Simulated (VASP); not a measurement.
A run of VASP 6.6.1:

Contents of INCAR:

```
SYSTEM = Os
PREC = Accurate ; ENCUT = 520
EDIFF = 1E-7 ; ISMEAR = 0
SIGMA = 0.1 ; LREAL = .FALSE.
LASPH = .TRUE. ; NELM = 100
ALGO = Normal ; ISIF = 2
LWAVE = .FALSE. ; LCHARG = .FALSE.
GGA = PE ; NBANDS = 19
```

The input KPOINTS:

```
regular mesh
0
G
  9 9 9
  0 0 0
```

The input POSCAR:

```
Os
1.0
    1.3746949321      0.7936804891      6.5559475581
   -1.3746949321      0.7936804891      6.5559475581
    0.0000000000     -1.5873609782      6.5559475581
Os
3
Direct
    0.0000000000      0.0000000000      0.0000000000
    0.2206510479      0.2206510479      0.2206510479
    0.7793489521      0.7793489521      0.7793489521
```

Potentials or basis: VASP PAW PBE potentials, release 64 (Os).

The run is started by

```console
$ cat potpaw_PBE.64/Os/POTCAR > POTCAR
$ mpirun -np 1 vasp_std > vasp.out
```

Hardware: 1 thread of Intel(R) Xeon(R) Platinum 8559C (Emerald Rapids), on a shared host.

**Question.** Estimate the wall time of this run.

**Answer.** It took 3.7 min on 1 thread of Intel(R) Xeon(R) Platinum 8559C (Emerald Rapids), on a shared host, peak memory 0.36 GiB. Counts: scf iterations 16, k points 85.
